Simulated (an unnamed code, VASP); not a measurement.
Two plane-wave programs on SnS2

The input POSCAR:

```
SnS2
1.0
    3.6607548065      0.0000000000      0.0000000000
   -1.8303774033      3.1703066595      0.0000000000
    0.0000000000      0.0000000000      6.0810164740
Sn S
1 2
Direct
    0.0000000000      0.0000000000      0.0000000000
    0.3333333333      0.6666666667      0.2412214472
    0.6666666667      0.3333333333      0.7587785528
```

INCAR.step1

```
ALGO     = Normal         # electronic algorithm
EDIFF    = 1E-5           # SCF threshold, eV
ENCUT    = 550            # plane-wave cutoff, eV
GGA      = PE             # functional
GGA_COMPAT= False        
ISMEAR   = 0              # smearing method
LASPH    = True           # aspherical terms in the spheres
LCHARG   = False          # write CHGCAR
LNONCOLLINEAR= True           # non-collinear magnetism
LREAL    = False          # projectors in reciprocal space
LSORBIT  = True           # spin-orbit coupling
LWAVE    = True           # write WAVECAR
MAGMOM   = 0 0 0 0 0 0 0 0 0 # initial moments
NBANDS   = 39             # bands
NELM     = 200            # most SCF steps
PREC     = Accurate       # precision mode
SIGMA    = 0.01           # smearing width, eV
```

The input INCAR.step2:

```
ALGO     = Normal         # electronic algorithm
EDIFF    = 1E-6           # SCF threshold, eV
ENCUT    = 550            # plane-wave cutoff, eV
GGA_COMPAT= False        
ISIF     = 2              # what is computed and relaxed
ISMEAR   = 0              # smearing method
ISTART   = 1            
LASPH    = True           # aspherical terms in the spheres
LCHARG   = False          # write CHGCAR
LMIXTAU  = True         
LNONCOLLINEAR= True           # non-collinear magnetism
LORBIT   = 11             # projections on sites
LORBMOM  = True         
LREAL    = False          # projectors in reciprocal space
LSORBIT  = True           # spin-orbit coupling
LWAVE    = False          # write WAVECAR
MAGMOM   = 0 0 0 0 0 0 0 0 0 # initial moments
METAGGA  = R2SCAN         # meta-GGA
NBANDS   = 39             # bands
NELM     = 200            # most SCF steps
PREC     = Accurate       # precision mode
SIGMA    = 0.01           # smearing width, eV
```

KPOINTS

```
k-points
0
Gamma
  12 12 4
```

Input for the unnamed code:

```yaml
crystal:
  lattice:
    - [3.6607548065, 0.0, 0.0]
    - [-1.8303774033, 3.1703066595, 0.0]
    - [0.0, 0.0, 6.081016474]
  atoms:
    - { symbol: Sn, position: [0.0, 0.0, 0.0] }
    - { symbol: S, position: [0.3333333333, 0.6666666667, 0.2412214472] }
    - { symbol: S, position: [0.6666666667, 0.3333333333, 0.7587785528] }
kpoints:
  mp_grid: { grid: [12, 12, 4] }
  band_path:
    path:
      - [0.0, 0.0, 0.0]
      - [0.5, 0.0, 0.0]
      - [0.3333333333, 0.3333333333, 0.0]
      - [0.0, 0.0, 0.5]
      - [0.5, 0.0, 0.5]
      - [0.3333333333, 0.3333333333, 0.5]
      - [0.0, -0.5, 0.25]
      - [-0.109375, 0.21875, 0.0]
      - [0.0, 0.46875, 0.330729]
    npoints: 1
hamiltonian:
  xc: r2scan
scf:
  occupations: { method: fixed }
  n_extra_bands: 8
magnetization:
  noncollinear: true
  spin_orbit: true
output:
  forces: true
  stress: true
  eigenvalues: true
```

Change from the starting cell: uniaxial_z strain +2.0%.

Alike in both runs: task single point; functional r2SCAN; k mesh 12 × 12 × 4; non-collinear spin, spin-orbit coupling.

|  | VASP | unnamed code |
| --- | --- | --- |
| version | VASP 6.6.1 | unnamed code |
| potentials or method | VASP PAW PBE potentials, release 64 (Sn_d, S) | plane waves, PAW |
| plane-wave cutoff (eV) | 550 | 500 |
| occupations | gaussian, width 0.01 eV | fixed |
| valence electrons in the cell | 26 | 26 |

VASP gave:

* pressure (GPa): 0.5
* traceless stress, the component that is largest in VASP (GPa): -0.22
* rms of the force components (eV/Å): 0.019

Question: Estimate the unnamed code's values.

Answer: Pressure (GPa): 0.5; traceless stress, the component that is largest in VASP (GPa): -0.21; rms of the force components (eV/Å): 0.020.

VASP's potentials were made for PBE, not for r2SCAN. Atom by atom the forces differ by 0.001 eV/Å (rms over components).

Cost of the runs:

|  | unnamed code | VASP |
| --- | --- | --- |
| wall time | 9.6 s | not given |
| run on | 2 threads | 1 core |
| processor | AMD EPYC 7R13 (Zen 3) | virtual AMD Turin |
| GPUs | 1 NVIDIA H100 GPU | none |
| launch command | not recorded | `mpirun -np 1 vasp_ncl > vasp.out` |

Each time is that of a single run on a host shared with other jobs, which can slow it. A run may also have computed things that aren't shown. The unnamed code was a development build. These times show the scale of the cost.
